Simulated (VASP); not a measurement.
Set up this calculation in VASP 6.6.1, as the native input.

- Task: single point
- Functional: PBEsol
- Potentials or basis: VASP PAW PBE potentials, release 64 (Ti_sv, Al)
- Cutoff: 520 eV
- k mesh: 10 × 10 × 6
- Occupations: gaussian, width 0.15 eV
- Spin: no spin polarisation
- Dipole correction: no
- Further INCAR settings: ALGO = Fast; EDIFF = 1e-07; NBANDS = 36

The structure of Ti3Al5 lies in POSCAR:

```
Ti3Al5
1.0
    3.8854354518      0.0000000000      0.0000000000
    0.0000000000      4.0017892621      0.0000000000
    0.0000000000      0.0000000000      7.5692909906
Ti Al
3 5
Direct
    0.0000000000      0.5000000000      0.2646132917
    0.0000000000      0.5000000000      0.7353867083
    0.5000000000      0.5000000000      0.0000000000
    0.0000000000      0.0000000000      0.0000000000
    0.0000000000      0.0000000000      0.5000000000
    0.5000000000      0.5000000000      0.5000000000
    0.5000000000      0.0000000000      0.2417027397
    0.5000000000      0.0000000000      0.7582972603
```

This cell differs from its parent crystal: strain -0.0600 x Voigt [0, 0, 1, 0, 0, 0].

One way to write it, as run:

INCAR

```
  PREC = Accurate
  ENCUT = 520
  EDIFF = 1E-7
  ISMEAR = 0
  SIGMA = 0.15
  LREAL = F
  LASPH = T
  NELM = 60
  ALGO = Fast
  ISIF = 2
  LWAVE = F
  LCHARG = T
  GGA = PS
  LELF = T
  LVHAR = T
  NBANDS = 36
```

KPOINTS

```
regular mesh
0
Gamma
  10 10 6
```

Potentials or basis: VASP PAW PBE potentials, release 64 (Ti_sv, Al).

The run is started by

```bash
$ cat potpaw_PBE.64/Ti_sv/POTCAR potpaw_PBE.64/Al/POTCAR > POTCAR
$ mpirun -np 1 vasp_std > vasp.out
```

Results of the run:

```json
{
 "Pressure": "8.4 GPa",
 "Largest force": "0.229 eV/Å",
 "Band gap on the k mesh": "zero (an odd number of electrons rules out a gap without spin polarisation)"
}
```

Caveat: the cell differs from its parent crystal (strain -0.0600 x Voigt [0, 0, 1, 0, 0, 0]); the stress differs along the axes, from 5 to 14 GPa; the PAW data sets were made with another functional, which shifts forces and pressure a little.

It took 21 min on 1 thread of Intel(R) Xeon(R) 6975P-C (Granite Rapids) (shared host), peak memory 0.55 GiB.
